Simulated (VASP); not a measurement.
Input of a VASP 6.6.1 run:

File INCAR:

```
SYSTEM = MoS2
PREC     = Accurate       ! precision mode
ENCUT    = 520            ! plane-wave cutoff, eV
EDIFF    = 1E-6           ! SCF threshold, eV
ISMEAR   = 0              ! smearing method
SIGMA    = 0.02           ! smearing width, eV
LREAL    = .False.        ! projectors in reciprocal space
LASPH    = .True.         ! aspherical terms in the spheres
NELM     = 100            ! most SCF steps
ALGO     = Normal         ! electronic algorithm
ISIF     = 2              ! what is computed and relaxed
LWAVE    = .False.        ! write WAVECAR
LCHARG   = .False.        ! write CHGCAR
GGA      = PE             ! functional
IVDW     = 12             ! dispersion correction
NBANDS   = 20             ! bands
```

Contents of KPOINTS:

```
regular mesh
0
Gamma
  12 12 12
  0 0 0
```

The input POSCAR:

```
MoS2
1.0
    1.5765517821      0.9102225958      5.9962616838
   -1.5765517821      0.9102225958      5.9962616838
    0.0000000000     -1.8204451916      5.9962616838
Mo S
1 2
Direct
    0.0000824196      0.0000824196      0.0000824196
    0.2465380083      0.2465380083      0.2465380083
    0.4203795722      0.4203795722      0.4203795722
```

Potentials or basis: VASP PAW PBE potentials, release 64 (Mo_sv, S).

Run with:

```console
$ cat potpaw_PBE.64/Mo_sv/POTCAR potpaw_PBE.64/S/POTCAR > POTCAR
$ mpirun -np 1 vasp_std > vasp.out
```

(1) What does it give for the largest force?

(2) Estimate the dispersion energy per atom.

(3) What does it give for the pressure?

(4) Predict the band gap on the k mesh.

Answers

(1) 0.016 eV/Å.

(2) -0.440 eV.

(3) -0.1 GPa.

(4) 0.81 eV (least direct gap 1.77 eV).

Run time: the PBE+D3(BJ) single point behind this (3 atoms in its input) took 4.7 min of wall time on one MPI rank of AMD EPYC 9R45 (Zen 5). The host was shared with other jobs, which can slow a run.
